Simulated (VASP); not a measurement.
Runs of VASP 6.6.1 on Os. The structure is that of space group Fm-3m (No. 225), or close to it. The cells are those of the table. 

```tsv
task	cell	gap on the mesh (eV)	pressure (GPa)
single point	a = 2.723 Å, angles 61.3°, 1 atom	none	-19.5
electric field gradients	a = 2.764 Å, angles 59.3°, 1 atom	none	-19.9
electric field gradients	a = 2.723, b = 2.723, c = 2.696 Å, angles 60.3, 60.3, 59.3°, 1 atom	none	-4.9
single point	a = 2.723, b = 2.723, c = 2.696 Å, angles 60.3, 60.3, 59.3°, 1 atom	none	-4.9
single point	a = 2.778, b = 2.778, c = 2.806 Å, angles 59.7, 59.7, 60.7°, 1 atom	none	(a)
single point	a = 2.778 Å, angles 58.7°, 1 atom	none	-19.5
```

Alike in all rows: level PBEsol; potentials or basis VASP PAW PBE potentials, release 64 (Os); no spin polarisation; k mesh 14 × 14 × 14; cutoff (eV) 520; smearing fermi-dirac 0.03 eV.

Q: Estimate the missing entries.

A: (a) -31.8.

Caveats: the PAW data sets were made with another functional, which shifts forces and pressure a little; spin-orbit coupling is left out, which moves the levels of the heavy elements; the cell stands under tension (at least some runs); the stress differs along the axes, from -9 to -3 GPa (at least some runs).

A k mesh can miss the band edges, and the runs leave out spin-orbit coupling on Os.

A gap of «none» marks levels without a gap at the run's occupations.

Cost: 6 timed runs behind this needed 15 to 42 s of wall time each (median 19 s), on one MPI rank of Intel Xeon 8481C or Intel Xeon Platinum 8175M (Skylake/Cascade Lake). Launch command: `mpirun -np 1 vasp_std > vasp.out`. The hosts were shared with other jobs.
